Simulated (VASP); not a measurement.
# NaCl (P6_3/mmc) in VASP: notebook

NaCl is run at these levels: PBE; tasks: single point.

Everything below comes from runs of VASP 6.6.1. Logs are shortened: lines on timing, memory, paths and dates and some standing lists are left out, and cuts for length are marked.

## (1) The cell of the first run

Symmetry: P6_3/mmc, No. 194, hexagonal system. The conventional cell has a = 3.955 Å, b = 3.955 Å, c = 6.839 Å, α = 90.00°, β = 90.00°, γ = 120.00°. Within 3.8 Å of Na (site symmetry -3m) lie 6 Cl at 2.85 Å and 2 Na at 3.42 Å. Within 3.8 Å of Cl (site symmetry -6m2) lie 6 Na at 2.85 Å.

## (2) Single point, PBE

The input, INCAR:

```
  PREC = Accurate
  ENCUT = 520
  EDIFF = 1E-6
  ISMEAR = 0
  SIGMA = 0.01
  LREAL = False
  LASPH = True
  NELM = 80
  ALGO = Normal
  ISIF = 2
  LWAVE = False
  LCHARG = False
  GGA = PE
  NBANDS = 22
```

The input, KPOINTS:

```
Automatic mesh
0
Gamma
  6 6 4
```

The input, POSCAR:

```
NaCl
1.0
    3.9554594125      0.0000000000      0.0000000000
   -1.9777297063      3.4255283349      0.0000000000
    0.0000000000      0.0000000000      6.8388213783
Na Cl
2 2
Direct
    0.0000000000      0.0000000000      0.0000000000
    0.0000000000      0.0000000000      0.5000000000
    0.3333333333      0.6666666667      0.2500000000
    0.6666666667      0.3333333333      0.7500000000
```

Potentials or basis: VASP PAW PBE potentials, release 64 (Na_pv, Cl).

Started as:

```bash
cat potpaw_PBE.64/Na_pv/POTCAR potpaw_PBE.64/Cl/POTCAR > POTCAR
mpirun -np 1 vasp_std > vasp.out
```

OUTCAR:

```text
PREC = Accurate
   ENCUT = 520
   EDIFF = 1E-6
   ISMEAR = 0
   LREAL = False
   LASPH = True
   NELM = 80
   ISIF = 2
   GGA = PE

 ion  position               nearest neighbor table
   1  0.000  0.000  0.000-
   2  0.000  0.000  0.500-
   3  0.333  0.667  0.250-
   4  0.667  0.333  0.750-

  LATTYP: Found a hexagonal cell.
 ALAT       =     3.9554594125
 C/A-ratio  =     1.7289575407

  Lattice vectors:

 A1 = (   3.9554594125,   0.0000000000,   0.0000000000)
 A2 = (  -1.9777297063,   3.4255283349,   0.0000000000)
 A3 = (   0.0000000000,   0.0000000000,   6.8388213783)

Analysis of symmetry for initial positions (statically):
=====================================================================
 Subroutine PRICEL returns:
 Original cell was already a primitive cell.

 Routine SETGRP: Setting up the symmetry group for a
 hexagonal supercell.

 Subroutine GETGRP returns: Found 24 space group operations
 (whereof 12 operations were pure point group operations)
 out of a pool of 24 trial point group operations.

The static configuration has the point symmetry D_3d.
 The point group associated with its full space group is D_6h.

Analysis of symmetry for dynamics (positions and initial velocities):
=====================================================================
 Subroutine PRICEL returns:
 Original cell was already a primitive cell.

 Routine SETGRP: Setting up the symmetry group for a
 hexagonal supercell.

 Subroutine GETGRP returns: Found 24 space group operations
 (whereof 12 operations were pure point group operations)
 out of a pool of 24 trial point group operations.

The dynamic configuration has the point symmetry D_3d.
 The point group associated with its full space group is D_6h.

 Subroutine INISYM returns: Found 24 space group operations
 (whereof 12 operations are pure point group operations),
 and found     1 'primitive' translations

----------------------------------------------------------------------------------------

                                     Primitive cell

  volume of cell :      92.6629

  direct lattice vectors                    reciprocal lattice vectors
     3.955459413  0.000000000  0.000000000     0.252815134  0.145962885  0.000000000
    -1.977729706  3.425528335  0.000000000     0.000000000  0.291925771  0.000000000
     0.000000000  0.000000000  6.838821378     0.000000000  0.000000000  0.146224027

  length of vectors
     3.955459413  3.955459413  6.838821378     0.291925771  0.291925771  0.146224027

  position of ions in fractional coordinates (direct lattice)
     0.000000000  0.000000000  0.000000000
     0.000000000  0.000000000  0.500000000
     0.333333333  0.666666667  0.250000000
     0.666666667  0.333333333  0.750000000

  ion indices of the primitive-cell ions
   primitive index   ion index
                 1           1
                 2           2
                 3           3
                 4           4

----------------------------------------------------------------------------------------

 KPOINTS: Automatic mesh

Automatic generation of k-mesh.
 Grid dimensions read from file:
 generate k-points for:    6    6    4

 Generating k-lattice:

  Cartesian coordinates                     Fractional coordinates (reciprocal lattice)
     0.042135856  0.024327148  0.000000000     0.166666667 -0.000000000  0.000000000
     0.000000000  0.048654295  0.000000000     0.000000000  0.166666667  0.000000000
     0.000000000  0.000000000  0.036556007     0.000000000  0.000000000  0.250000000

  Length of vectors
     0.048654295  0.048654295  0.036556007

  Shift w.r.t. Gamma in fractional coordinates (k-lattice)
     0.000000000  0.000000000  0.000000000

 Subroutine IBZKPT returns following result:
 ===========================================

 Found     21 irreducible k-points:

 Following reciprocal coordinates:
            Coordinates               Weight
  0.000000  0.000000  0.000000      1.000000
  0.166667  0.000000  0.000000      6.000000
  0.333333 -0.000000  0.000000      6.000000
  0.500000  0.000000  0.000000      3.000000
  0.166667  0.166667  0.000000      6.000000
  0.333333  0.166667  0.000000     12.000000
[... 13 lines left out ...]
  0.333333  0.166667  0.500000     12.000000
  0.333333  0.333333  0.500000      2.000000
   k-points           NKPTS =     21   k-points in BZ     NKDIM =     21   number of bands    NBANDS=     22
   number of dos      NEDOS =    301   number of ions     NIONS =      4
   total plane-waves  NPLWV =  48600
   dimension x,y,z NGX =    30 NGY =   30 NGZ =   54
   dimension x,y,z NGXF=    60 NGYF=   60 NGZF=  108
   ions per type =               2   2
   NGX,Y,Z   is equivalent  to a cutoff of  12.61, 12.61, 13.13 a.u.
   NGXF,Y,Z  is equivalent  to a cutoff of  25.22, 25.22, 26.25 a.u.
 SYSTEM =  unknown system
   PREC   = accura    normal or accurate (medium, high low for compatibility)
   ISTART =      0    job   : 0-new  1-cont  2-samecut
   ICHARG =      2    charge: 1-file 2-atom 10-const
   ISPIN  =      1    spin polarized calculation?
   LNONCOLLINEAR =      F non collinear calculations
   LSORBIT =      F    spin-orbit coupling
   LASPH  =      T    aspherical Exc in radial PAW
   ENCUT  =  520.0 eV  38.22 Ry    6.18 a.u.   7.35  7.35 12.72*2*pi/ulx,y,z
   NELM   =     80;   NELMIN=  2; NELMDL= -5     # of ELM steps
   EDIFF  = 0.1E-05   stopping-criterion for ELM
   LREAL  =      F    real-space projection
   EDIFFG = 0.1E-04   stopping-criterion for IOM
   NSW    =      0    number of steps for IOM
   IBRION =     -1    ionic relax: 0-MD 1-quasi-New 2-CG
   NFREE  =      0    steps in history (QN), initial steepest desc. (CG)
   ISIF   =      2    stress and relaxation
   ISYM   =      2    0-nonsym 1-usesym 2-fastsym
   POTIM  = 0.5000    time-step for ionic-motion
   TEBEG  =    0.0;   TEEND  =   0.0 temperature during run
   PSTRESS=    0.0 pullay stress
   NELECT =      28.0000    total number of electrons
   NUPDOWN=      -1.0000    fix difference up-down
   EMIN   =  10.00;   EMAX   =-10.00  energy-range for DOS
   EFERMI =   0.00;   METHOD = LEGACY
   ISMEAR =     0;   SIGMA  =   0.01  broadening in eV -4-tet -1-fermi 0-gaus
   EFERMI_NEDOS =   21; number of points for ismear=-14 and -15
   IALGO  =     38    algorithm
   IMIX   =      4    mixing-type and parameters
     AMIX     =   0.40;   BMIX     =  1.00
     AMIX_MAG =   1.60;   BMIX_MAG =  1.00
  volume/ion in A,a.u.               =      23.17       156.33
  Fermi-wavevector in a.u.,A,eV,Ry     =   1.098565  2.075986 16.420111  1.206844
  Thomas-Fermi vector in A             =   2.234944
   LORBIT       =      0    0 simple, 1 ext, 2 COOP (PROOUT), +10 PAW based schemes
   GGA     = PE    functional components
   LHFCALC =     F    Hartree Fock is set to
   AEXX    =    0.0000 exact exchange contribution
   IVDW    =     0    specifies the selected vdW correction
   LEPSILON=     F    determine dielectric tensor
   LRPA    =     F    only Hartree local field effects (RPA)
 non-spin polarized calculation
 Gauss-broadening in eV      SIGMA  =   0.01
  energy-cutoff  :      520.00
  volume of cell :       92.66
 maximum number of plane-waves:      2527
 NGX is ok and might be reduce to    30

 number of electron      28.0000003 magnetization

 Free energy of the ion-electron system (eV)
  ---------------------------------------------------
  ext. energy  EPLUGINS =         0.00000000
  ---------------------------------------------------
  free energy    TOTEN  =       -13.45475144 eV

  energy without entropy =      -13.45475144  energy(sigma->0) =      -13.45475144

 E-fermi :  -0.7877     XC(G=0):  -8.0237

 val. band max:       -0.8400062311   @ k =   0.0000   0.0000   0.0000
 cond. band min:       4.0557834698   @ k =   0.0000   0.0000   0.0000
 fundamental gap:      4.8957897009
 Fermi energy:        -0.7877230260

 k-point     1 :       0.0000    0.0000    0.0000
  band No.  band energies     occupation
      1     -21.9143      2.00000
      2     -21.8690      2.00000
      3     -21.8690      2.00000
      4     -21.8636      2.00000
      5     -21.8635      2.00000
      6     -21.8594      2.00000
[... 14 lines left out ...]
     21      10.8105      0.00000
     22      10.8105      0.00000

 k-point     2 :       0.1667    0.0000    0.0000
  band No.  band energies     occupation
      1     -21.9121      2.00000
      2     -21.8747      2.00000
      3     -21.8701      2.00000
      4     -21.8677      2.00000
      5     -21.8645      2.00000
      6     -21.8588      2.00000
[... 14 lines left out ...]
     21      10.7958      0.00000
     22      10.9935      0.00000

 k-point     3 :       0.3333   -0.0000    0.0000
  band No.  band energies     occupation
      1     -21.9076      2.00000
      2     -21.8860      2.00000
      3     -21.8760      2.00000
      4     -21.8723      2.00000
      5     -21.8664      2.00000
      6     -21.8576      2.00000
[... 14 lines left out ...]
     21      10.3491      0.00000
     22      12.1867      0.00000

 k-point     4 :       0.5000    0.0000    0.0000
  band No.  band energies     occupation
      1     -21.9055      2.00000
      2     -21.8915      2.00000
      3     -21.8801      2.00000
      4     -21.8734      2.00000
      5     -21.8674      2.00000
      6     -21.8570      2.00000
[... 14 lines left out ...]
     21      10.1144      0.00000
     22      13.4637      0.00000

 k-point     5 :       0.1667    0.1667    0.0000
  band No.  band energies     occupation
      1     -21.9087      2.00000
      2     -21.8822      2.00000
      3     -21.8731      2.00000
      4     -21.8729      2.00000
      5     -21.8667      2.00000
      6     -21.8579      2.00000
[... 342 lines left out ...]
 k-point    19 :       0.1667    0.1667    0.5000
  band No.  band energies     occupation
      1     -21.8839      2.00000
      2     -21.8839      2.00000
      3     -21.8771      2.00000
      4     -21.8771      2.00000
      5     -21.8698      2.00000
      6     -21.8698      2.00000
[... 14 lines left out ...]
     21      10.8718      0.00000
     22      10.8718      0.00000

 k-point    20 :       0.3333    0.1667    0.5000
  band No.  band energies     occupation
      1     -21.8839      2.00000
      2     -21.8839      2.00000
      3     -21.8807      2.00000
      4     -21.8807      2.00000
      5     -21.8729      2.00000
      6     -21.8729      2.00000
[... 14 lines left out ...]
     21      10.6426      0.00000
     22      10.6426      0.00000

 k-point    21 :       0.3333    0.3333    0.5000
  band No.  band energies     occupation
      1     -21.8808      2.00000
      2     -21.8808      2.00000
      3     -21.8805      2.00000
      4     -21.8805      2.00000
      5     -21.8784      2.00000
      6     -21.8784      2.00000
[... 14 lines left out ...]
     21      10.4651      0.00000
     22      10.4651      0.00000

------------------------ aborting loop because EDIFF is reached ----------------------------------------

  FORCE on cell =-STRESS in cart. coord.  units (eV):
  Direction    XX          YY          ZZ          XY          YZ          ZX
  --------------------------------------------------------------------------------------
  -------------------------------------------------------------------------------------
  Total       -0.0156217     -0.0156217      0.0041648      0.0000000      0.0000000      0.0000000
  in kB       -0.2701061     -0.2701061      0.0720103      0.0000000      0.0000000      0.0000000
  external PRESSURE =      -0.1560673 kB  Pullay stress =       0.0000000 kB

 VOLUME and BASIS-vectors are now :
 -----------------------------------------------------------------------------
  energy-cutoff  :      520.00
  volume of cell :       92.66
      direct lattice vectors                 reciprocal lattice vectors
     3.955459413  0.000000000  0.000000000     0.252815134  0.145962885  0.000000000
    -1.977729706  3.425528335  0.000000000     0.000000000  0.291925771  0.000000000
     0.000000000  0.000000000  6.838821378     0.000000000  0.000000000  0.146224027

 POSITION                                       TOTAL-FORCE (eV/Angst)
 -----------------------------------------------------------------------------------
      0.00000      0.00000      0.00000         0.000000      0.000000      0.000000
      0.00000      0.00000      3.41941         0.000000      0.000000      0.000000
     -0.00000      2.28369      1.70971        -0.000000      0.000000      0.000000
      1.97773      1.14184      5.12912         0.000000      0.000000     -0.000000
 -----------------------------------------------------------------------------------
    total drift:                               -0.000000      0.000000     -0.000000

  FREE ENERGIE OF THE ION-ELECTRON SYSTEM (eV)
  ---------------------------------------------------
  free  energy   TOTEN  =       -13.4547514370 eV

  energy  without entropy=      -13.4547514370  energy(sigma->0) =      -13.45475144
```

It took 14 s on 1 thread of Intel Xeon 6975P-C (Granite Rapids), shared host; peak memory 0.21 GiB.

What came out:

* Free energy: -13.4548 eV
* Pressure: 0.0 GPa
* Band gap on the k mesh: 4.90 eV

A k mesh can miss the band edges.

[end of part 1 of 2]
